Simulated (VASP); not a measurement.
Runs of VASP 6.6.1 on NaCl. The structure is that of space group Pm-3m (No. 221), or close to it. The cells are those of the table. 

| task | cell | k mesh | cutoff (eV) | gap on the mesh (eV) | pressure (GPa) |
| --- | --- | --- | --- | --- | --- |
| single point | a = 2.860 Å, 2 atoms | 3 × 3 × 3 | 500 | 7.04 | 68.7 |
| electric field gradients | a = 2.860 Å, 2 atoms | 7 × 7 × 7 | 400 | 4.99 | 64.9 |
| electric field gradients | a = 2.860 Å, 2 atoms | 3 × 3 × 3 | 400 | 7.04 | 68.5 |
| single point | a = 2.860 Å, 2 atoms | 13 × 13 × 13 | 500 | 4.59 | 65.1 |
| electric field gradients | a = 2.860 Å, 2 atoms | 13 × 13 × 13 | 400 | 4.58 | (c) |
| single point | a = 2.860 Å, 2 atoms | 4 × 4 × 4 | 500 | 4.39 | 66.2 |
| single point | a = 2.860 Å, 2 atoms | 7 × 7 × 7 | 500 | 4.99 | 65.1 |
| single point | a = 2.917, b = 2.917, c = 2.860 Å, 2 atoms | 9 × 9 × 9 | 500 | (b) | (a) |

Alike in all rows: level PBE; potentials or basis VASP PAW PBE potentials, release 64 (Na_pv, Cl); no spin polarisation; smearing fermi-dirac 0.03 eV.

Task: Estimate the missing entries.

Result: (a) 55.6; (b) 4.71; (c) 64.8.

Caveats: some runs use coarse meshes; an odd mesh through Γ misses points on the zone boundary, where band edges can lie (at least some runs); the cell stands under pressure (at least some runs).

Time and hardware: 8 timed runs behind this (inputs of 2 atoms) took 2 to 14 s of wall time each (median 3.7 s), on one MPI rank of AMD EPYC 9R45 (Zen 5). Launch command: `mpirun -np 1 vasp_std > vasp.out`. The hosts were shared with other jobs, which can slow a run.
